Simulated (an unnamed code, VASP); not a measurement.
## One calculation of CsCdCl3, two programs

INCAR

```
ALGO     = Normal         # electronic algorithm
EDIFF    = 1E-6           # SCF threshold, eV
ENCUT    = 520            # plane-wave cutoff, eV
GGA      = CA             # functional
ISIF     = 2              # what is computed and relaxed
ISMEAR   = 0              # smearing method
LASPH    = T              # aspherical terms in the spheres
LCHARG   = F              # write CHGCAR
LREAL    = F              # projectors in reciprocal space
LWAVE    = F              # write WAVECAR
NBANDS   = 29             # bands
NELM     = 60             # most SCF steps
PREC     = Accurate       # precision mode
SIGMA    = 0.02           # smearing width, eV
```

KPOINTS

```
k-points
0
Gamma
  6 6 6
```

Contents of POSCAR:

```
CsCdCl3
1.0
    5.1121726469      0.0000000000      0.0000000000
    0.0000000000      5.1121726469      0.0000000000
    0.0000000000      0.0000000000      5.3166595528
Cs Cd Cl
1 1 3
Direct
    0.0000000000      0.0000000000      0.0000000000
    0.5000000000      0.5000000000      0.5000000000
    0.0000000000      0.5000000000      0.5000000000
    0.5000000000      0.0000000000      0.5000000000
    0.5000000000      0.5000000000      0.0000000000
```

Input for the unnamed code:

```yaml
crystal:
  lattice:
    - [5.1121726469, 0.0, 0.0]
    - [0.0, 5.1121726469, 0.0]
    - [0.0, 0.0, 5.3166595528]
  atoms:
    - { symbol: Cs, position: [0.0, 0.0, 0.0] }
    - { symbol: Cd, position: [0.5, 0.5, 0.5] }
    - { symbol: Cl, position: [0.0, 0.5, 0.5] }
    - { symbol: Cl, position: [0.5, 0.0, 0.5] }
    - { symbol: Cl, position: [0.5, 0.5, 0.0] }
basis:
  ecutwfc: 420
kpoints:
  mp_grid: { grid: [6, 6, 6] }
hamiltonian:
  xc: lda
scf:
  occupations: { method: gaussian, width: 0.02 }
output:
  forces: true
  stress: true
  eigenvalues: true
```

Change from the starting cell: strain along c alone, the other axes held, atoms relaxed: +4.0 %.

Alike in both runs: task single point; functional LDA; k mesh 6 × 6 × 6; occupations gaussian, width 0.02 eV; no spin polarisation.

|  | VASP | unnamed code |
| --- | --- | --- |
| version | VASP 6.6.1 | unnamed code |
| potentials or method | VASP PAW LDA potentials, release 64 (Cs_sv, Cd, Cl) | scalar-relativistic, plane waves, PAW |
| plane-wave cutoff (eV) | 520 | 420 |
| valence electrons in the cell | 42 | 50 |

```tsv
	VASP	unnamed code	unnamed code less VASP
gap on the k mesh at the Fermi level (eV)	1.48	1.45	-0.028
least direct gap on the mesh (eV)	2.17	2.15	-0.022
pressure (GPa)	-1.2	-1.4	-0.23
traceless stress, the component that is largest in VASP (GPa)	-1.13	-1.08	+0.057
```

LDA's correlation is that of Perdew and Zunger in VASP and of Perdew and Wang (1992) in the unnamed code. VASP's potentials hold 42 valence electrons a cell and the unnamed code's 50, so a difference there can come from the potentials and not from the codes.

Spin-orbit coupling is off throughout.

Time and hardware:

- unnamed code: 7.2 s of wall time on 1 thread of an Arm Neoverse V2, started by `dft run input.yaml --threads 1 --pin off --max-ram 2560MiB --backend cpu --events-out ev --progress --plain --runs-dir out`.

Each run was timed once on a shared host, so it is rough. A time includes anything else that the run computed. The unnamed code was a development build.
